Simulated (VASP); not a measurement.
The system is MgO.

```
Mg O
1.0
     0.00000    2.09700    2.09700
     2.09700    0.00000    2.09700
     2.09700    2.09700    0.00000
Mg O
1 1
Cartesian
  0.0000 0.0000 0.0000
  2.0970 2.0970 2.0970
```

* Program: VASP 6.6.1
* Task: relaxation of cell and atoms
* Functional: LDA
* Potentials or basis: VASP PAW LDA potentials, release 64 (Mg, O)
* Cutoff: 600 eV
* k mesh: 10 × 10 × 10
* Occupations: gaussian, width 0.02 eV
* Spin: no spin polarisation

At the start: pressure -6.0 GPa; volume 9.22 Å³/atom.

**Question.** Where does the relaxation end?

**Answer.** Over 3 steps the energy falls by 6.4 meV/atom and the volume is 8.89 Å³/atom (-3.6 %); space group Fm-3m (No. 225, to 0.1 Å) before and after.

The path:
| step | energy change (eV) | largest force (eV/Å) | pressure (GPa) | volume (Å³) |
| --- | --- | --- | --- | --- |
| 1 | 0.0000 | 0.0000 | -6.03 | 18.44 |
| 2 | -0.0107 | 0.0000 | 2.64 | 17.53 |
| 3 | -0.0128 | 0.0000 | 0.01 | 17.78 |

Final structure:
```yaml
crystal:
  lattice:
    - [0.00000, 2.07174, 2.07174]
    - [2.07174, 0.00000, 2.07174]
    - [2.07174, 2.07174, 0.00000]
  atoms:
    - { symbol: Mg, position: [0.00000, 0.00000, 0.00000] }
    - { symbol: O, position: [0.50000, 0.50000, 0.50000] }
```

Cost: the LDA cell relaxation behind this (2 atoms in its input) took 15 s of wall time on one MPI rank of Intel Xeon 8481C. The command was `mpirun -np 1 vasp_std > vasp.out`. The host was shared, so the time is rough.
